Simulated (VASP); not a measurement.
Crystal: TePb.

```
Pb Te
1.0
     0.00000    3.22700    3.22700
     3.22700    0.00000    3.22700
     3.22700    3.22700    0.00000
Pb Te
1 1
Direct
  0.50000 0.50000 0.50000
  0.00000 0.00000 0.00000
```

Program: VASP 6.6.1. Alike in all runs: task single point; potentials or basis VASP PAW PBE potentials, release 64 (Pb_d, Te); no spin polarisation; cell as given; k mesh 4 × 4 × 4; cutoff (eV) 520; smearing gaussian 0.05 eV.

Order these runs on this cell by their band gap on the k mesh, lowest first.
A. level PBE-based global hybrid with 10 % exact exchange; share of exact exchange 0.1
B. level PBE-based global hybrid with 35 % exact exchange; share of exact exchange 0.35
C. level PBE-based screened hybrid with 25 % exact exchange; share of exact exchange 0.25; screening parameter 0.6 1/Å

C (0.78 eV), A (1.11 eV), B (2.13 eV).

Caveats: all runs use coarse meshes; spin-orbit coupling is left out, which moves the levels of the heavy elements.

A k mesh can miss the band edges.

Time and hardware: 3 timed runs behind this (inputs of 2 atoms) took 16 to 28 min of wall time each, on one MPI rank of virtual AMD Turin. Launch command: `mpirun -np 1 vasp_std > vasp.out`. The hosts were shared with other jobs, which can slow a run.
